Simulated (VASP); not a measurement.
The system is SrPd2.

```
Sr Pd
1.0
     0.00000    3.93562    3.93562
     3.93562    0.00000    3.93562
     3.93562    3.93562    0.00000
Sr Pd
2 4
Cartesian
  1.9678 1.9678 1.9678
  0.0000 0.0000 0.0000
  2.9517 4.9195 2.9517
  2.9517 2.9517 4.9195
  4.9195 2.9517 2.9517
  4.9195 4.9195 4.9195
```

* Program: VASP 6.6.1
* Task: relaxation of cell and atoms
* Functional: LDA
* Potentials or basis: VASP PAW LDA potentials, release 64 (Sr_sv, Pd)
* Cutoff: 600 eV
* k mesh: 9 × 9 × 9
* Occupations: fermi-dirac, width 0.05 eV
* Spin: no spin polarisation

At the start: pressure -6.3 GPa; volume 20.32 Å³/atom.

Task: How do energy, volume and symmetry change on relaxing?

Result: Over 3 steps the energy falls by 28.4 meV/atom and the volume is 18.98 Å³/atom (-6.6 %); space group Fd-3m (No. 227, to 0.1 Å) before and after.

Step by step:
```
step  energy change (eV)  largest force (eV/Å)  pressure (GPa)  volume (Å³)
   1              0.0000                0.0000           -6.31       121.92
   2             -0.0711                0.0000            6.08       108.33
   3             -0.1705                0.0000           -0.03       113.87
```

Final structure:
```
Sr Pd
1.0
     0.00000    3.84709    3.84709
     3.84709    0.00000    3.84709
     3.84709    3.84709    0.00000
Sr Pd
2 4
Direct
  0.25000 0.25000 0.25000
  0.00000 0.00000 0.00000
  0.62500 0.12500 0.62500
  0.62500 0.62500 0.12500
  0.12500 0.62500 0.62500
  0.62500 0.62500 0.62500
```

Cost: the LDA cell relaxation behind this (6 atoms in its input) took 9.1 min (wall time) on one MPI rank of Intel Xeon 6975P-C (Granite Rapids). The command was `mpirun -np 1 vasp_std > vasp.out`. The host was shared with other jobs, which can slow a run.
